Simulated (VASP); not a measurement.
Crystal: Pd.

```
CELL_PARAMETERS angstrom
-1.54319 1.54319 1.54319
1.54319 -1.54319 1.54319
1.54319 1.54319 -1.54319
ATOMIC_POSITIONS crystal
Pd 0.00000 0.00000 0.00000
```

This isn't the form of Pd at room conditions, which is fcc.

```yaml
Program: VASP 6.6.1
Task: relaxation of cell and atoms
Functional: LDA
Potentials_or_basis: VASP PAW LDA potentials, release 64 (Pd)
Cutoff: 500 eV
k_mesh: 18 × 18 × 18
Occupations: gaussian, width 0.1 eV
Spin: no spin polarisation
```

At the start: pressure -6.1 GPa; volume 14.70 Å³/atom.

Question: Where does the relaxation end?

Answer: Over 4 steps the energy falls by 8.5 meV/atom and the volume is 14.27 Å³/atom (-3.0 %); space group Im-3m (No. 229, to 0.1 Å) before and after.

Step by step:
```
step  energy change (eV)  largest force (eV/Å)  pressure (GPa)  volume (Å³)
   1              0.0000                0.0000           -6.08        14.70
   2              0.0197                0.0000           13.20        13.54
   3             -0.0085                0.0000           -0.11        14.27
   4             -0.0085                0.0000            0.02        14.27
```

Final structure:
```xyz
1
Lattice="-1.5278 1.5278 1.5278 1.5278 -1.5278 1.5278 1.5278 1.5278 -1.5278" Properties=species:S:1:pos:R:3 pbc="T T T"
Pd    1.5278   -1.5278    1.5278
```

Timing: the LDA cell relaxation behind this needed 24 s of wall time on one MPI rank of Intel Xeon 8481C. The command was `mpirun -np 1 vasp_std > vasp.out`. The host was shared with other jobs, which can slow a run.
